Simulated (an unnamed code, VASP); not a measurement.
**Sn in VASP and in the unnamed code**

```
Sn
1.0
    -1.89465    1.89465    1.74308
     1.89465   -1.89465    1.74308
     1.89465    1.89465   -1.74308
Sn
1
Cartesian
  0.0000 0.0000 0.0000
```

Change from the starting cell: strain +0.000 along x and y, -0.080 along z, atoms carried along.

Alike in both runs: task single point; functional r2SCAN; k mesh 18 × 18 × 18; occupations gaussian, width 0.15 eV; no spin polarisation.

```csv
,VASP,unnamed code
version,VASP 6.6.1,unnamed code
potentials or method,"VASP PAW PBE potentials, release 64 (Sn_d)","scalar-relativistic, plane waves, PAW"
plane-wave cutoff (eV),520,500
valence electrons in the cell,14,14
```

|  | VASP | unnamed code | unnamed code less VASP |
| --- | --- | --- | --- |
| gap on the k mesh at the Fermi level (eV) | none | none | - |
| pressure (GPa) | 4.8 | 4.7 | -0.05 |
| traceless stress, the component that is largest in VASP (GPa) | -0.60 | -0.60 | -0.006 |

VASP's potentials were made for PBE, not for r2SCAN. A gap of «none» marks a metal or a gap that the smearing closes. With one functional, cell and mesh, what is left measures potentials, basis and numerics.

Run times:

|  | VASP | unnamed code |
| --- | --- | --- |
| wall time | not given | 29 s |
| run on | 1 core | 1 thread |
| processor | Intel Xeon Platinum 8488C (Sapphire Rapids) | Intel Xeon at 2.5 GHz (Skylake/Cascade Lake) |
| launch command | `mpirun -np 1 vasp_std > vasp.out` | `dft run input.yaml --threads 1 --pin off --max-ram 2560MiB --backend cpu --events-out ev --progress --plain --runs-dir out` |

Each time is that of a single run on a shared host, so it is rough. A time includes anything else that the run computed. The unnamed code was a development build.
